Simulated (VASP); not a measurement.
Write the native input for VASP 6.6.1 that does the following.

| Property | Result |
| --- | --- |
| Task | single point |
| Functional | PBE |
| Potentials or basis | VASP PAW PBE potentials, release 64 (Cu, Ru_pv) |
| Cutoff | 600 eV |
| k mesh | 5 × 5 × 3 |
| Occupations | gaussian, width 0.2 eV |
| Spin | no spin polarisation |
| Dipole correction | no |
| Further INCAR settings | ALGO = Normal; EDIFF = 1e-06; NBANDS = 37 |

The structure of Cu4Ru lies in POSCAR:

```
Cu4Ru
1.0
    4.2957153706      0.0000000000      0.0000000000
   -2.1478576853      3.7201986384      0.0000000000
    0.0000000000      0.0000000000      7.0525320682
Cu Ru
4 1
Direct
    0.3333333333      0.6666666667      0.0000000000
    0.6666666667      0.3333333333      0.0000000000
    0.0000000000      0.0000000000      0.6650596041
    0.0000000000      0.0000000000      0.3349403959
    0.0000000000      0.0000000000      0.0000000000
```

The cell was generated, and may not be a known phase.

The input as run:

INCAR

```
SYSTEM = Cu4Ru
  PREC = Accurate
  ENCUT = 600
  EDIFF = 1E-6
  ISMEAR = 0
  SIGMA = 0.2
  LREAL = .False.
  LASPH = .True.
  NELM = 120
  ALGO = Normal
  ISIF = 2
  LWAVE = .False.
  LCHARG = .False.
  GGA = PE
  NBANDS = 37
  GGA_COMPAT = .False.
```

KPOINTS

```
regular mesh
0
Gamma
  5 5 3
  0 0 0
```

Potentials or basis: VASP PAW PBE potentials, release 64 (Cu, Ru_pv).

The run is started by

```bash
$ cat potpaw_PBE.64/Cu/POTCAR potpaw_PBE.64/Ru_pv/POTCAR > POTCAR
$ mpirun -np 1 vasp_std > vasp.out
```

Results of the run:

```
Pressure               : -0.3 GPa
Largest force          : 0.006 eV/Å
Band gap on the k mesh : zero (bands 29 and 30 overlap by 0.24 eV)
```

It took 69 s on 1 thread of Intel Xeon 8481C (shared host), peak memory 0.27 GiB.
